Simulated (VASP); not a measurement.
WS2: single point with PBE

System: WS2, a slab with vacuum.

```xyz
12
Lattice="6.3600 0.0000 0.0000 -3.1800 5.5079 0.0000 0.0000 0.0000 14.1500" Properties=species:S:1:pos:R:3 pbc="T T T"
W    -0.3798    0.1986    2.5873
W    -1.7920    2.9185    2.5514
W     2.9359    0.1556    2.6428
W     1.3937    2.9578    2.6422
S     1.1691    0.9907    4.1420
S     1.3437    1.1294    1.0258
S    -0.1375    3.8553    4.3146
S    -0.2403    3.9062    1.0050
S     4.3486    1.1735    4.2847
S     4.4245    1.0890    1.0281
S     2.9070    3.8321    4.2218
S     3.1127    3.7015    1.0753
```

| Quantity | Value |
| --- | --- |
| Program | VASP 6.6.1 |
| Task | single point |
| Functional | PBE |
| Potentials or basis | VASP PAW PBE potentials, release 64 (W_sv, S) |
| Cutoff | 520 eV |
| k mesh | 2 × 2 × 1 |
| Occupations | fermi-dirac, width 0.05 eV |
| Spin | no spin polarisation |

The largest force is 4.036 eV/Å. The band gap on the k mesh is 1.87 eV (least direct gap 1.91 eV).

Forces in eV/Å, atoms in the order of the input:
```
W    1.224 -1.247  0.197
W    1.015 -0.157  3.903
W   -1.554  0.426  0.322
W   -1.203 -1.071 -0.433
S    1.223  1.041  0.142
S   -0.484 -0.353  0.677
S   -0.786 -0.196 -1.666
S    0.803 -0.595  0.572
S    1.238 -0.400 -1.220
S    0.503 -0.154 -0.284
S    0.780  0.450 -0.745
S   -2.759  2.256 -1.464
```

Levels at points of the mesh, in eV from the valence-band top:
```tsv
k point	band 49	band 50	band 51	band 52	band 53	band 54	band 55	band 56
(0.00, 0.00, 0.00)	-0.73	-0.57	-0.49	0.00	2.65	2.73	2.83	3.01
(0.50, 0.00, 0.00)	-0.90	-0.62	-0.46	-0.16	1.95	2.14	2.32	2.63
(0.00, 0.50, 0.00)	-0.75	-0.69	-0.35	-0.28	2.01	2.12	2.36	2.64
(0.50, 0.50, 0.00)	-0.78	-0.63	-0.62	-0.04	1.87	2.14	2.32	2.46
```

It took 3.5 min on 1 thread of Intel(R) Xeon(R) Platinum 8559C (Emerald Rapids), on a shared host, peak memory 0.55 GiB.

Caveat: the k points lie up to 0.57 Å⁻¹ apart; there is no dipole correction, which matters where the two faces differ; spin-orbit coupling is left out, which moves the levels of the heavy elements.
